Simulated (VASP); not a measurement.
Ti, 1 atom in the cell. It takes space group I4/mmm (No. 139, tetragonal). The conventional cell has a = 2.727 Å, b = 2.727 Å, c = 4.060 Å, α = 90.00°, β = 90.00°, γ = 90.00°. Within 3.6 Å of Ti (site symmetry 4/mmm) lie 12 Ti at 2.73 to 2.80 Å. 

- Program: VASP 6.6.1
- Task: single point
- Functional: PBEsol
- Dispersion: D4
- Potentials or basis: VASP PAW PBE potentials, release 64 (Ti_sv)
- Cutoff: 500 eV
- k mesh: 15 × 15 × 15
- Occupations: fermi-dirac, width 0.1 eV
- Spin: no spin polarisation
- Dipole correction: no
- Further INCAR settings: ALGO = Normal; EDIFF = 1e-06; NBANDS = 12

Potentials or basis: VASP PAW PBE potentials, release 64 (Ti_sv).

Command:

```sh
$ cat potpaw_PBE.64/Ti_sv/POTCAR > POTCAR
$ mpirun -np 1 vasp_std > vasp.out
```

Hardware: 1 thread of Intel Xeon 8481C (shared host).

Estimate the wall time of this run.

Wall time 38 s on 1 thread of Intel Xeon 8481C (shared host), peak memory 0.16 GiB. Counts: scf iterations 12, k points 288.
